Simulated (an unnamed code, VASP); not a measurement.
## Two plane-wave programs on SiP5

```
Si P
1.0
    -5.95944   -0.00066   -0.01691
    -2.97919    5.18728   -0.00459
    -1.96078   -0.00463   -6.48152
Si P
2 10
Direct
  0.49166 0.00022 0.52028
  0.99143 0.00017 0.02024
  0.33658 0.33360 0.99280
  0.83630 0.33381 0.49309
  0.39165 0.67401 0.82384
  0.89169 0.67427 0.32370
  0.67014 0.66634 0.99281
  0.16999 0.66665 0.49288
  0.06601 0.32553 0.82374
  0.56626 0.32566 0.32344
  0.71924 0.99971 0.82130
  0.21905 0.00002 0.32189
```

Change from the starting cell: cell x2, atoms moved at random (sigma 0.1 Å) and cell strained at random (1.5 %), then relaxed without symmetry.

Alike in both runs: functional PBE; k mesh 4 × 4 × 4; occupations gaussian, width 0.2 eV; no spin polarisation.

The unnamed code relaxed the structure, and its values are those at the end. VASP's run is a single point on that final structure, the one shown.

|  | VASP | unnamed code |
| --- | --- | --- |
| version | VASP 6.6.1 | unnamed code |
| potentials or method | VASP PAW PBE potentials, release 64 (Si, P) | scalar-relativistic, plane waves, PAW |
| plane-wave cutoff (eV) | 520 | 420 |
| valence electrons in the cell | 58 | 58 |

The unnamed code gave:

- gap on the k mesh at the Fermi level (eV): none
- pressure (GPa): 0.0
- rms of the force components (eV/Å): 0.006

Question: Estimate VASP's values.

Answer: gap on the k mesh at the Fermi level (eV): none; pressure (GPa): -0.2; rms of the force components (eV/Å): 0.032.

A gap of «none» marks a metal or a gap that the smearing closes.

Run times:

- unnamed code: 5.0 min of wall time on 1 thread of an Intel Xeon at 2.5 GHz (Skylake/Cascade Lake), started by `dft run input.yaml --threads 1 --pin off --max-ram 2560MiB --backend cpu --events-out ev --progress --plain --runs-dir out`.

Each run was timed once on a shared host, so it is rough. The unnamed code's time covers its whole relaxation, of 7 steps. The unnamed code was a development build.
